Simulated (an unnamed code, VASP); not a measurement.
## TaSi2: VASP beside the unnamed code

```
Ta Si
1.0
     4.77448    0.00000    0.00000
    -2.38724    4.13482    0.00000
     0.00000    0.00000    6.56575
Ta Si
3 6
Direct
  0.50000 0.00000 0.50000
  0.50000 0.50000 0.83333
  0.00000 0.50000 0.16667
  0.15871 0.31742 0.50000
  0.84129 0.15871 0.83333
  0.68258 0.84129 0.16667
  0.84129 0.68258 0.50000
  0.15871 0.84129 0.83333
  0.31742 0.15871 0.16667
```

Alike in both runs: functional r2SCAN; k mesh 6 × 6 × 4; occupations gaussian, width 0.1 eV; no spin polarisation.

The unnamed code relaxed the structure, and its values are those at the end. VASP's run is a single point on that final structure, the one shown.

|  | VASP | unnamed code |
| --- | --- | --- |
| version | VASP 6.6.1 | unnamed code |
| potentials or method | VASP PAW PBE potentials, release 64 (Ta_pv, Si) | scalar-relativistic, plane waves, PAW |
| plane-wave cutoff (eV) | 550 | 500 |
| valence electrons in the cell | 57 | 63 |

The unnamed code gave:

- gap on the k mesh at the Fermi level (eV): none
- pressure (GPa): 0.0
- rms of the force components (eV/Å): 0.003

Task: Which values does VASP return?

Result: gap on the k mesh at the Fermi level (eV): none; pressure (GPa): 0.3; rms of the force components (eV/Å): 0.007.

VASP's potentials were made for PBE, not for r2SCAN. A gap of «none» marks a metal or a gap that the smearing closes. VASP's potentials hold 57 valence electrons a cell and the unnamed code's 63, so a difference there can come from the potentials and not from the codes.

Neither program's run includes spin-orbit coupling.

Time and hardware:

- unnamed code: 95 s of wall time on 2 threads of an Intel Xeon at 2.5 GHz (Skylake/Cascade Lake), started by `dft run input.yaml --threads 2 --pin off --max-ram 5120MiB --backend cpu --events-out ev --progress --plain --runs-dir out`.

Each time is that of a single run on a host shared with other jobs, which can slow it. The unnamed code's time covers its whole relaxation, of 5 steps. The unnamed code was a development build. These times show the scale of the cost.
